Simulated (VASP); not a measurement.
# FeO (R-3m) in VASP: a series of runs

The runs below take FeO through single point, with PBE+U.

Everything below comes from runs of VASP 6.6.1. Logs are shortened: lines on timing, memory, paths and dates and some standing lists are left out, and cuts for length are marked.

**1. The cell of the first run**

The structure is trigonal, space group R-3m (No. 166). The conventional cell has a = 3.227 Å, b = 3.227 Å, c = 7.614 Å, α = 90.00°, β = 90.00°, γ = 120.00°. Fe (site symmetry -3m) has 6 O at 2.25 Å within 3.0 Å. O (site symmetry -3m) has 6 Fe at 2.25 Å within 3.0 Å.

**2. Single point, PBE+U, collinear spin, ferromagnetic start (11.44 Å³/atom)**

The input, INCAR:

```
ALGO     = Normal         # electronic algorithm
EDIFF    = 1E-6           # SCF threshold, eV
ENCUT    = 700            # plane-wave cutoff, eV
GGA      = PE             # functional
GGA_COMPAT= F            
ISIF     = 2              # what is computed and relaxed
ISMEAR   = 0              # smearing method
ISPIN    = 2              # spin polarisation
LASPH    = T              # aspherical terms in the spheres
LCHARG   = F              # write CHGCAR
LDAU     = T              # DFT+U
LDAUJ    = 0 0          
LDAUL    = 2 -1           # shell
LDAUPRINT= 1            
LDAUTYPE = 2            
LDAUU    = 5.3 0          # U, eV
LMAXMIX  = 4              # l up to which the mixer works
LORBIT   = 11             # projections on sites
LREAL    = F              # projectors in reciprocal space
LWAVE    = F              # write WAVECAR
MAGMOM   = 3.9 0.17       # initial moments
NBANDS   = 22             # bands
NELM     = 200            # most SCF steps
PREC     = Accurate       # precision mode
SIGMA    = 0.02           # smearing width, eV
```

The input, KPOINTS:

```
k-points
0
Gamma
  12 12 12
```

The input, POSCAR:

```
FeO
1.0
    1.6135003772      0.9315548772      2.5380279832
   -1.6135003772      0.9315548772      2.5380279832
    0.0000000000     -1.8631097542      2.5380279833
Fe O
1 1
Direct
    0.0000000000      0.0000000000      0.0000000000
    0.5000000000      0.5000000000      0.5000000000
```

Potentials or basis: VASP PAW PBE potentials, release 64 (Fe_sv, O).

The run is started by

```bash
cat potpaw_PBE.64/Fe_sv/POTCAR potpaw_PBE.64/O/POTCAR > POTCAR
mpirun -np 1 vasp_std > vasp.out
```

OUTCAR:

```text
EDIFF = 1E-6
   ENCUT = 700
   GGA = PE
   ISIF = 2
   ISMEAR = 0
   ISPIN = 2
   LASPH = T
   LORBIT = 11
   LREAL = F
   NELM = 200
   PREC = Accurate

 ion  position               nearest neighbor table
   1  0.000  0.000  0.000-
   2  0.500  0.500  0.500-

  LATTYP: Found a trigonal (rhomboedric) cell.
 ALAT       =     3.1484542239
 COS(alpha) =     0.4747411585

  Lattice vectors:

 A1 = (   1.6135003772,   0.9315548772,   2.5380279832)
 A2 = (  -1.6135003772,   0.9315548772,   2.5380279832)
 A3 = (   0.0000000000,  -1.8631097542,   2.5380279833)

Analysis of symmetry for initial positions (statically):
=====================================================================
 Subroutine PRICEL returns:
 Original cell was already a primitive cell.

 Routine SETGRP: Setting up the symmetry group for a
 trigonal (rhombohedral) supercell.

 Subroutine GETGRP returns: Found 12 space group operations
 (whereof 12 operations were pure point group operations)
 out of a pool of 12 trial point group operations.

The static configuration has the point symmetry D_3d.

Analysis of symmetry for dynamics (positions and initial velocities):
=====================================================================
 Subroutine PRICEL returns:
 Original cell was already a primitive cell.

 Routine SETGRP: Setting up the symmetry group for a
 trigonal (rhombohedral) supercell.

 Subroutine GETGRP returns: Found 12 space group operations
 (whereof 12 operations were pure point group operations)
 out of a pool of 12 trial point group operations.

The dynamic configuration has the point symmetry D_3d.

Analysis of structural, dynamic, and magnetic symmetry:
=====================================================================
 Subroutine PRICEL returns:
 Original cell was already a primitive cell.

 Routine SETGRP: Setting up the symmetry group for a
 trigonal (rhombohedral) supercell.

 Subroutine GETGRP returns: Found 12 space group operations
 (whereof 12 operations were pure point group operations)
 out of a pool of 12 trial point group operations.

The overall configuration has the point symmetry D_3d.

 Subroutine INISYM returns: Found 12 space group operations
 (whereof 12 operations are pure point group operations),
 and found     1 'primitive' translations

----------------------------------------------------------------------------------------

                                     Primitive cell

  volume of cell :      22.8889

  direct lattice vectors                    reciprocal lattice vectors
     1.613500377  0.931554877  2.538027983     0.309885270  0.178912344  0.131335563
    -1.613500377  0.931554877  2.538027983    -0.309885270  0.178912344  0.131335563
     0.000000000 -1.863109754  2.538027983     0.000000000 -0.357824688  0.131335563

  length of vectors
     3.148454224  3.148454224  3.148454224     0.381166023  0.381166023  0.381166023

  position of ions in fractional coordinates (direct lattice)
     0.000000000  0.000000000  0.000000000
     0.500000000  0.500000000  0.500000000

  ion indices of the primitive-cell ions
   primitive index   ion index
                 1           1
                 2           2

----------------------------------------------------------------------------------------

 KPOINTS: k-points

Automatic generation of k-mesh.
 Grid dimensions read from file:
 generate k-points for:   12   12   12

 Generating k-lattice:
[... 60 lines left out ...]
   ENCUT  =  700.0 eV  51.45 Ry    7.17 a.u.   6.79  6.79  6.79*2*pi/ulx,y,z
   NELM   =    200;   NELMIN=  2; NELMDL= -5     # of ELM steps
   EDIFF  = 0.1E-05   stopping-criterion for ELM
   LREAL  =      F    real-space projection
   EDIFFG = 0.1E-04   stopping-criterion for IOM
   NSW    =      0    number of steps for IOM
   IBRION =     -1    ionic relax: 0-MD 1-quasi-New 2-CG
   NFREE  =      0    steps in history (QN), initial steepest desc. (CG)
   ISIF   =      2    stress and relaxation
   ISYM   =      2    0-nonsym 1-usesym 2-fastsym
   POTIM  = 0.5000    time-step for ionic-motion
   TEBEG  =    0.0;   TEEND  =   0.0 temperature during run
   PSTRESS=    0.0 pullay stress
   NELECT =      22.0000    total number of electrons
   NUPDOWN=      -1.0000    fix difference up-down
   EMIN   =  10.00;   EMAX   =-10.00  energy-range for DOS
   EFERMI =   0.00;   METHOD = LEGACY
   ISMEAR =     0;   SIGMA  =   0.02  broadening in eV -4-tet -1-fermi 0-gaus
   EFERMI_NEDOS =   21; number of points for ismear=-14 and -15
   IALGO  =     38    algorithm
   IMIX   =      4    mixing-type and parameters
     AMIX     =   0.40;   BMIX     =  1.00
     AMIX_MAG =   1.60;   BMIX_MAG =  1.00
  volume/ion in A,a.u.               =      11.44        77.23
  Fermi-wavevector in a.u.,A,eV,Ry     =   1.615625  3.053089 35.514544  2.610245
  Thomas-Fermi vector in A             =   2.710343
   LORBIT       =     11    0 simple, 1 ext, 2 COOP (PROOUT), +10 PAW based schemes
 LDA+U is selected, type is set to LDAUTYPE =  2
   angular momentum for each species LDAUL =     2   -1
   U (eV)           for each species LDAUU =   5.3  0.0
   J (eV)           for each species LDAUJ =   0.0  0.0
   GGA     = PE    functional components
   LHFCALC =     F    Hartree Fock is set to
   AEXX    =    0.0000 exact exchange contribution
   IVDW    =     0    specifies the selected vdW correction
   LEPSILON=     F    determine dielectric tensor
   LRPA    =     F    only Hartree local field effects (RPA)
 spin polarized calculation
 Gauss-broadening in eV      SIGMA  =   0.02
  energy-cutoff  :      700.00
  volume of cell :       22.89
 maximum number of plane-waves:       977
   NGX = 13   NGY = 13   NGZ = 13

atom =   1  type =  1  l = 2

 onsite density matrix

spin component  1

  0.9198  0.0000  0.0000 -0.0110 -0.0000
  0.0000  0.9259 -0.0000  0.0000 -0.0110
  0.0000 -0.0000  0.9109  0.0000  0.0000
 -0.0110  0.0000  0.0000  0.9259 -0.0000
 -0.0000 -0.0110  0.0000 -0.0000  0.9198

spin component  2

  0.1796  0.0000 -0.0000  0.0980 -0.0000
  0.0000  0.1330  0.0000 -0.0000  0.0980
 -0.0000  0.0000  0.2598 -0.0000 -0.0000
  0.0980 -0.0000 -0.0000  0.1330  0.0000
 -0.0000  0.0980 -0.0000  0.0000  0.1796

 occupancies and eigenvectors

  o =  0.0555  v =  0.0000  0.0000  0.0000  0.0000  0.0000 -0.6199  0.0000 -0.0000  0.7847 -0.0000      0.0000  0.0000  0.0000  0.0000  0.0000  0.0000  0.0000  0.0000  0.0000  0.0000
  o =  0.0555  v =  0.0000  0.0000  0.0000  0.0000  0.0000  0.0000 -0.7847  0.0000 -0.0000  0.6199      0.0000  0.0000  0.0000  0.0000  0.0000  0.0000  0.0000  0.0000  0.0000  0.0000
  o =  0.2570  v =  0.0000  0.0000  0.0000  0.0000  0.0000 -0.7847  0.0000  0.0000 -0.6199  0.0000      0.0000  0.0000  0.0000  0.0000  0.0000  0.0000  0.0000  0.0000  0.0000  0.0000
  o =  0.2570  v =  0.0000  0.0000  0.0000  0.0000  0.0000  0.0000  0.6199 -0.0000  0.0000  0.7847      0.0000  0.0000  0.0000  0.0000  0.0000  0.0000  0.0000  0.0000  0.0000  0.0000
  o =  0.2598  v =  0.0000  0.0000  0.0000  0.0000  0.0000  0.0000  0.0000  1.0000  0.0000  0.0000      0.0000  0.0000  0.0000  0.0000  0.0000  0.0000  0.0000  0.0000  0.0000  0.0000
  o =  0.9109  v =  0.0000  0.0000 -1.0000  0.0000  0.0000  0.0000  0.0000  0.0000  0.0000  0.0000      0.0000  0.0000  0.0000  0.0000  0.0000  0.0000  0.0000  0.0000  0.0000  0.0000
  o =  0.9114  v = -0.7961  0.0000  0.0000 -0.6051  0.0000  0.0000  0.0000  0.0000  0.0000  0.0000      0.0000  0.0000  0.0000  0.0000  0.0000  0.0000  0.0000  0.0000  0.0000  0.0000
  o =  0.9114  v =  0.0000  0.6051  0.0000  0.0000  0.7961  0.0000  0.0000  0.0000  0.0000  0.0000      0.0000  0.0000  0.0000  0.0000  0.0000  0.0000  0.0000  0.0000  0.0000  0.0000
  o =  0.9343  v = -0.6051 -0.0000  0.0000  0.7961  0.0000  0.0000  0.0000  0.0000  0.0000  0.0000      0.0000  0.0000  0.0000  0.0000  0.0000  0.0000  0.0000  0.0000  0.0000  0.0000
  o =  0.9343  v =  0.0000 -0.7961  0.0000 -0.0000  0.6051  0.0000  0.0000  0.0000  0.0000  0.0000      0.0000  0.0000  0.0000  0.0000  0.0000  0.0000  0.0000  0.0000  0.0000  0.0000

 number of electron      21.9999994 magnetization       4.0311504

 Free energy of the ion-electron system (eV)
  ---------------------------------------------------
  ext. energy  EPLUGINS =         0.00000000
  ---------------------------------------------------
  free energy    TOTEN  =       -11.83729573 eV

  energy without entropy =      -11.83697906  energy(sigma->0) =      -11.83713739

 E-fermi :   8.8740     XC(G=0): -11.7715

 val. band max:        8.8729905233   @ k =   0.3333   0.3333   0.3333
 cond. band min:       8.8753069280   @ k =   0.5000   0.4167   0.3333
 fundamental gap:      0.0023164047
 Fermi energy:         8.8740356793

 spin component 1

 k-point     1 :       0.0000    0.0000    0.0000
  band No.  band energies     occupation
      1     -82.4193      1.00000
      2     -48.4517      1.00000
      3     -48.4517      1.00000
      4     -48.3981      1.00000
      5     -11.4598      1.00000
      6       1.8792      1.00000
[... 1193 lines left out ...]
     21      32.5671      0.00000
     22      33.7902      0.00000

 [... further k-points ...]

------------------------ aborting loop because EDIFF is reached ----------------------------------------

  FORCE on cell =-STRESS in cart. coord.  units (eV):
  Direction    XX          YY          ZZ          XY          YZ          ZX
  --------------------------------------------------------------------------------------
  -------------------------------------------------------------------------------------
  Total       -2.6833456     -2.6833456     -2.2687347      0.0000000      0.0000000      0.0000000
  in kB     -187.8287280   -187.8287280   -158.8068076      0.0000000      0.0000000      0.0000000
  external PRESSURE =    -178.1547546 kB  Pullay stress =       0.0000000 kB

 VOLUME and BASIS-vectors are now :
 -----------------------------------------------------------------------------
  energy-cutoff  :      700.00
  volume of cell :       22.89
      direct lattice vectors                 reciprocal lattice vectors
     1.613500377  0.931554877  2.538027983     0.309885270  0.178912344  0.131335563
    -1.613500377  0.931554877  2.538027983    -0.309885270  0.178912344  0.131335563
     0.000000000 -1.863109754  2.538027983     0.000000000 -0.357824688  0.131335563

 POSITION                                       TOTAL-FORCE (eV/Angst)
 -----------------------------------------------------------------------------------
      0.00000      0.00000      0.00000        -0.000000      0.000000      0.000000
      0.00000      0.00000      3.80704         0.000000     -0.000000     -0.000000
 -----------------------------------------------------------------------------------
    total drift:                                0.000000     -0.000000      0.000000

  FREE ENERGIE OF THE ION-ELECTRON SYSTEM (eV)
  ---------------------------------------------------
  free  energy   TOTEN  =       -11.8372957276 eV

  energy  without entropy=      -11.8369790621  energy(sigma->0) =      -11.83713739

 total charge

# of ion       s       p       d       tot
------------------------------------------
    1        2.101   5.988   5.464  13.553
    2        1.553   3.399   0.000   4.952
--------------------------------------------------
tot          3.654   9.387   5.464  18.505

 magnetization (x)

# of ion       s       p       d       tot
------------------------------------------
    1        0.015   0.010   3.707   3.732
    2        0.020   0.161   0.000   0.181
--------------------------------------------------
tot          0.035   0.171   3.707   3.912
```

Run time: 4.2 min. Hardware: 1 thread of Intel Xeon Platinum 8488C (Sapphire Rapids), shared host; peak memory 0.33 GiB.

Results:

```yaml
Free_energy: -11.8373 eV
Pressure: -17.8 GPa
Band_gap_on_the_k_mesh: zero (filled and empty bands overlap)
Net_moment: 4.03 μB per cell
Site_moments: Fe +3.73; O +0.18 μB
Valence_electrons_inside_the_program's_atomic_spheres: Fe 13.55; O 4.95
```

Stress tensor (GPa, compression positive):
```
-18.78   0.00   0.00
  0.00 -18.78   0.00
  0.00   0.00 -15.88
```

Eigenvalues of the final occupation matrices:
| site | spin | trace | eigenvalues |
| --- | --- | --- | --- |
| site 1 d | 1 | 4.60 | 0.91 0.91 0.91 0.93 0.93 |
| site 1 d | 2 | 0.89 | 0.06 0.06 0.26 0.26 0.26 |

Caveat: the cell stands under tension; a cell with one magnetic atom can't hold antiferromagnetic order, which such compounds often take. The state reached can hang on the start; a lower one may exist.

**3. Single point, PBE+U, collinear spin, ferromagnetic start (9.50 Å³/atom)**

This run uses another cell than the first one, of 9.50 Å³/atom.

The input, INCAR:

```
ALGO = Normal
EDIFF = 1E-6
ENCUT = 700
GGA = PE
GGA_COMPAT = False
ISIF = 2
ISMEAR = 0
ISPIN = 2
LASPH = True
LCHARG = True
LDAU = True
LDAUJ = 0 0
LDAUL = 2 -1
LDAUPRINT = 1
LDAUTYPE = 2
LDAUU = 5.3 0
LELF = True
LMAXMIX = 4
LORBIT = 11
LREAL = False
LVHAR = True
LWAVE = False
MAGMOM = 3.9 0.17
NBANDS = 22
NELM = 200
PREC = Accurate
SIGMA = 0.02
```

KPOINTS is that of step 2.

The input, POSCAR:

```
FeO
1.0
    1.5231160630      0.8793714690      2.3645328882
   -1.5231160630      0.8793714690      2.3645328882
    0.0000000000     -1.7587429380      2.3645328882
Fe O
1 1
Direct
    0.0000000000      0.0000000000      0.0000000000
    0.5000000000      0.5000000000      0.5000000000
```

Potentials or basis: VASP PAW PBE potentials, release 64 (Fe_sv, O).

The run is started by

```bash
cat potpaw_PBE.64/Fe_sv/POTCAR potpaw_PBE.64/O/POTCAR > POTCAR
mpirun -np 1 vasp_std > vasp.out
```

Wall time 5.1 min (1 thread of Intel Xeon Platinum 8375C at 2.90GHz (Ice Lake), shared host); peak memory 0.31 GiB.

The run converged. Its results:

| Item | Value |
| --- | --- |
| Free energy | -11.9545 eV |
| Pressure | 11.2 GPa |
| Band gap on the k mesh | zero (filled and empty bands overlap) |
| Net moment | 4.00 μB per cell |
| Site moments | Fe +3.70; O +0.21 μB |
| Valence electrons inside the program's atomic spheres | Fe 13.63; O 5.05 |

Stress tensor (GPa, compression positive):
```
 9.90  0.00  0.00
 0.00  9.90  0.00
 0.00  0.00 13.81
```

Levels at points of the mesh, in eV from the Fermi level:
Spin up:
```csv
k point,band 9,band 10,band 11,band 12,band 13,band 14,band 15,band 16,band 17,band 18
"(0.00, 0.00, 0.00)",-6.98,-6.84,-4.77,-4.77,-4.45,-0.44,14.65,15.52,15.52,16.94
"(0.50, 0.00, 0.00)",-6.34,-6.19,-5.17,-2.21,-2.13,3.44,7.95,11.87,12.65,19.15
"(0.50, 0.50, 0.00)",-6.11,-5.98,-5.95,-5.93,-5.73,4.71,8.31,9.53,14.08,14.91
"(0.50, 0.50, 0.50)",-6.16,-6.16,-4.95,-2.15,-2.15,3.08,8.75,11.27,11.27,18.39
```
Spin down:
| k point | band 7 | band 8 | band 9 | band 10 | band 11 | band 12 |
| --- | --- | --- | --- | --- | --- | --- |
| (0.00, 0.00, 0.00) | -4.37 | -4.05 | -0.92 | -0.92 | -0.68 | 0.28 |
| (0.50, 0.00, 0.00) | -6.03 | -5.70 | 0.44 | 0.46 | 0.85 | 3.70 |
| (0.50, 0.50, 0.00) | -5.72 | -5.33 | -2.54 | 0.98 | 1.00 | 1.91 |
| (0.50, 0.50, 0.50) | -6.17 | -6.17 | 0.67 | 0.67 | 0.77 | 3.31 |

Eigenvalues of the final occupation matrices:
```csv
site,spin,trace,eigenvalues
site 1 d,1,4.61,0.91 0.91 0.91 0.94 0.94
site 1 d,2,0.93,0.07 0.07 0.26 0.26 0.26
```

Caveat: the cell stands under pressure; a cell with one magnetic atom can't hold antiferromagnetic order, which such compounds often take. The state reached can hang on the start; a lower one may exist.
